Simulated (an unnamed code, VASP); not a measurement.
Mg2GeN3 in VASP and in the unnamed code

```xyz
12
Lattice="5.1112 -2.9574 0.0000 5.1112 2.9574 0.0000 0.0000 0.0000 4.9721" Properties=species:S:1:pos:R:3 pbc="T T T"
Mg    3.4224   -0.9864    0.1042
Mg    6.8000    0.9864    2.5902
Mg    3.4224    0.9864    2.5902
Mg    6.8000   -0.9864    0.1042
Ge    5.1112    1.9929    0.0190
Ge    5.1112   -1.9929    2.5050
N     6.6764    1.0704    0.4215
N     3.5460    1.0704    0.4215
N     5.1112    2.1376    3.1012
N     6.6764   -1.0704    2.9076
N     3.5460   -1.0704    2.9076
N     5.1112   -2.1376    0.6152
```

Alike in both runs: functional PBE; k mesh 6 × 6 × 6; occupations gaussian, width 0.1 eV; no spin polarisation.

The unnamed code relaxed the structure, and its values are those at the end. VASP's run is a single point on that final structure, the one shown.

|  | VASP | unnamed code |
| --- | --- | --- |
| version | VASP 6.6.1 | unnamed code |
| potentials or method | VASP PAW PBE potentials, release 64 (Mg, Ge_d, N) | scalar-relativistic, plane waves, PAW |
| plane-wave cutoff (eV) | 520 | 420 |
| valence electrons in the cell | 66 | 98 |

```csv
,VASP,unnamed code,unnamed code less VASP
gap on the k mesh at the Fermi level (eV),none,none,-
pressure (GPa),-0.4,0.0,+0.37
rms of the force components (eV/Å),0.005,0.000,-0.0046
```

A gap of «none» marks a metal or a gap that the smearing closes. The functional is the same, so the differences come from potentials, cutoffs and numerics. VASP's potentials hold 66 valence electrons a cell and the unnamed code's 98, so a difference there can come from the potentials and not from the codes.

How long it took:

|  | VASP | unnamed code |
| --- | --- | --- |
| wall time | not given | 29 s |
| run on | 1 core | 3 threads |
| processor | virtual AMD Turin | Intel Xeon 6975P-C (Granite Rapids) |
| launch command | `mpirun -np 1 vasp_std > vasp.out` | `dft run input.yaml --threads 3 --pin off --max-ram 7680MiB --backend cpu --events-out ev --progress --plain --runs-dir out` |

Each time is that of a single run on a host shared with other jobs, which can slow it. The unnamed code's time covers its whole relaxation, of 4 steps. The unnamed code was a development build. These times show the scale of the cost.
